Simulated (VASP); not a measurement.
Input of a VASP 6.6.1 run:

File INCAR:

```
ALGO = Normal ; DIPOL = 0.5 0.5 0.500
EDIFF = 1E-6 ; ENCUT = 520
GGA = PE ; GGA_COMPAT = F
IDIPOL = 3 ; ISIF = 2
ISMEAR = 0 ; IVDW = 12
LASPH = T ; LCHARG = F
LDIPOL = T ; LREAL = F
LWAVE = F ; NBANDS = 18
NELM = 120 ; NELMDL = -8
PREC = Accurate ; SIGMA = 0.02
```

File KPOINTS:

```
k-points
0
Gamma
  9 9 1
```

File POSCAR:

```
HfO2
1.0
    2.9830000000      0.0000000000      0.0000000000
   -1.4915000000      2.5833537795      0.0000000000
    0.0000000000      0.0000000000     32.0000000000
Hf O
1 2
Direct
    0.0000000000      0.0000000000      0.5000000000
    0.3333333333      0.6666666667      0.5304218750
    0.6666666667      0.3333333333      0.4695781250
```

Potentials or basis: VASP PAW PBE potentials, release 64 (Hf_pv, O).

Run with:

```sh
$ cat potpaw_PBE.64/Hf_pv/POTCAR potpaw_PBE.64/O/POTCAR > POTCAR
$ mpirun -np 1 vasp_std > vasp.out
```

Q: Estimate the band gap on the k mesh.

A: 5.36 eV (least direct gap 5.69 eV).

Q: What does it give for the largest force?

A: 2.773 eV/Å.

Q: Estimate the dispersion energy per atom.

A: -0.129 eV.

Forces on the atoms (eV/Å):
```
Hf   0.000  0.000  0.000
O    0.000  0.000  2.773
O    0.000  0.000 -2.773
```

Caveat: spin-orbit coupling is left out, which moves the levels of the heavy elements.

The PBE+D3(BJ) single point behind this (3 atoms in its input) took 47 s of wall time on one MPI rank of Intel Xeon 6975P-C (Granite Rapids). The host was shared, so the time is rough.
